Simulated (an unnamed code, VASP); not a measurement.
**SnPt2Se3 in VASP and in the unnamed code**

Contents of INCAR:

```
PREC = Accurate
ENCUT = 500
EDIFF = 1E-7
ISMEAR = 0
SIGMA = 0.1
LREAL = False
LASPH = True
NELM = 300
ALGO = All
ISIF = 3
LWAVE = False
LCHARG = False
GGA = PE
IBRION = 2
NSW = 90
EDIFFG = -0.04
GGA_COMPAT = False
NELMIN = 4
ISEARCH = 1
KPAR = 4
```

KPOINTS

```
Automatic mesh
0
Gamma
  6 6 4
```

File POSCAR:

```
SnPt2Se3
1.0
    5.4463365200      0.0000000000      0.0000000000
   -2.7231682600      4.7166657800      0.0000000000
    0.0000000000      0.0000000000      6.9771183800
Sn Pt Se
1 2 3
Direct
    0.0000000000      0.0000000000      0.0000000000
    0.0000000000      0.0000000000      0.7161762300
    0.0000000000      0.0000000000      0.2838237700
    0.0000000000      0.0000000000      0.5000000000
    0.3333333300      0.6666666700      0.5000000000
    0.6666666700      0.3333333300      0.5000000000
```

Input for the unnamed code:

```yaml
crystal:
  lattice:
    - [5.44633652, 0.0, 0.0]
    - [-2.72316826, 4.71666578, 0.0]
    - [0.0, 0.0, 6.97711838]
  atoms:
    - { symbol: Sn, position: [0.0, 0.0, 0.0] }
    - { symbol: Pt, position: [0.0, 0.0, 0.71617623] }
    - { symbol: Pt, position: [0.0, 0.0, 0.28382377] }
    - { symbol: Se, position: [0.0, 0.0, 0.5] }
    - { symbol: Se, position: [0.33333333, 0.66666667, 0.5] }
    - { symbol: Se, position: [0.66666667, 0.33333333, 0.5] }
basis:
  ecutwfc: 420
kpoints:
  mp_grid: { grid: [6, 6, 4] }
hamiltonian:
  xc: pbe
scf:
  occupations: { method: gaussian, width: 0.1 }
  lower_state_search: "off"
output:
  forces: true
  stress: true
  eigenvalues: true
relax:
  adjacent_minimum: "off"
  f_tol: 0.04
  max_steps: 70
  cell: { stress_tol: 0.4 }
```

Alike in both runs: task relaxation of cell and atoms; functional PBE; k mesh 6 × 6 × 4; occupations gaussian, width 0.1 eV; no spin polarisation.

|  | VASP | unnamed code |
| --- | --- | --- |
| version | VASP 6.6.1 | unnamed code |
| potentials or method | VASP PAW PBE potentials, release 64 (Sn_d, Pt, Se) | scalar-relativistic, plane waves, PAW |
| plane-wave cutoff (eV) | 500 | 420 |
| valence electrons in the cell | 52 | 98 |

The unnamed code gave:

```
gap on the k mesh at the Fermi level, each at its own relaxed structure (eV)  : none
relaxed volume (Å³/atom)                                                      : 34.75
relaxed length of the cell vector where the two differ most in proportion (Å) : 9.673
```

Problem. Which values does VASP return?

Solution. gap on the k mesh at the Fermi level, each at its own relaxed structure (eV): none; relaxed volume (Å³/atom): 34.71; relaxed length of the cell vector where the two differ most in proportion (Å): 9.650.

A gap of «none» marks a metal or a gap that the smearing closes. VASP's potentials hold 52 valence electrons a cell and the unnamed code's 98, so a difference there can come from the potentials and not from the codes.

Spin-orbit coupling is off throughout. Noted on VASP's run: the volume moved by over 15 %.

Cost of the runs:

|  | VASP | unnamed code |
| --- | --- | --- |
| wall time | not given | 6.5 min |
| run on | 4 cores (one MPI rank each) | 1 thread |
| processor | Intel Xeon Platinum 8259CL (Skylake/Cascade Lake) | Intel Xeon at 2.5 GHz (Skylake/Cascade Lake) |
| launch command | `mpirun -np 4 vasp_std > vasp.out` | `dft run input.yaml --threads 1 --pin off --max-ram 2560MiB --backend cpu --events-out ev --progress --plain --runs-dir out` |

Each time is that of a single run on a host shared with other jobs, which can slow it. The unnamed code's time covers its whole relaxation, of 14 steps. The unnamed code was a development build.
